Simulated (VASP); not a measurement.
A run of VASP 6.6.1 is set up as follows.

Contents of INCAR:

```
SYSTEM = CdGeAs2
ALGO = Normal ; EDIFF = 1E-7
ENCUT = 520 ; GGA = PE
ISIF = 2 ; ISMEAR = -1
LASPH = .TRUE. ; LCHARG = .FALSE.
LREAL = .FALSE. ; LWAVE = .FALSE.
NBANDS = 26 ; NELM = 100
PREC = Accurate ; SIGMA = 0.02
```

KPOINTS

```
k-points
0
G
  8 8 8
  0 0 0
```

The input POSCAR:

```
CdGeAs2
1.0
    2.0931546022      1.2084833730      6.8506798701
   -2.0931546022      1.2084833730      6.8506798701
    0.0000000000     -2.4169667461      6.8506798701
Cd Ge As
1 1 2
Direct
    1.0044413999      0.0044413999      0.0044413999
    0.4938003046      0.4938003046      0.4938003046
    0.3784075679      0.3784075679      0.3784075679
    0.8733507276      0.8733507276      0.8733507276
```

Potentials or basis: VASP PAW PBE potentials, release 64 (Cd, Ge_d, As).

Command:

```sh
$ cat potpaw_PBE.64/Cd/POTCAR potpaw_PBE.64/Ge_d/POTCAR potpaw_PBE.64/As/POTCAR > POTCAR
$ mpirun -np 1 vasp_std > vasp.out
```

(1) Estimate the largest force.

(2) Estimate the band gap on the k mesh.

(3) What does it give for the pressure?

Answers

(1) 0.170 eV/Å.

(2) zero (bands 18 and 19 overlap by 0.72 eV).

(3) 2.3 GPa.

Cost: the PBE single point behind this (4 atoms in its input) took 4 min of wall time on one MPI rank of Intel Xeon 6975P-C (Granite Rapids). The host was shared with other jobs, which can slow a run.
